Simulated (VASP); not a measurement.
Input of a VASP 6.6.1 run:

INCAR

```
SYSTEM = InP
  PREC = Accurate
  ENCUT = 500
  EDIFF = 1E-6
  ISMEAR = 0
  SIGMA = 0.02
  LREAL = .False.
  LASPH = .True.
  NELM = 120
  ALGO = Normal
  ISIF = 2
  LWAVE = .False.
  LCHARG = .False.
  GGA = CA
  NBANDS = 16
  GGA_COMPAT = .False.
```

The input KPOINTS:

```
regular mesh
0
Gamma
  10 10 10
  0 0 0
```

The input POSCAR:

```
InP
1.0
    0.0000000000      2.9134982473      2.9134982473
    2.9134982473      0.0000000000      2.9134982473
    2.9134982473      2.9134982473      0.0000000000
In P
1 1
Direct
    0.0000000000      0.0000000000      0.0000000000
    0.7500000000      0.7500000000      0.7500000000
```

Potentials or basis: VASP PAW LDA potentials, release 64 (In_d, P).

The run is started by

```sh
$ cat potpaw_LDA.64/In_d/POTCAR potpaw_LDA.64/P/POTCAR > POTCAR
$ mpirun -np 1 vasp_std > vasp.out
```

(1) Estimate the pressure.

(2) What does it give for the band gap on the k mesh?

Answers

(1) 0.0 GPa.

(2) 0.61 eV.

Caveat: semilocal functionals underestimate gaps, and a narrow one can read as zero; spin-orbit coupling is left out, which moves the levels of the heavy elements.

Time and hardware: the LDA single point behind this (2 atoms in its input) took 28 s (wall time) on one MPI rank of Intel Xeon 8481C. The host was shared with other jobs.
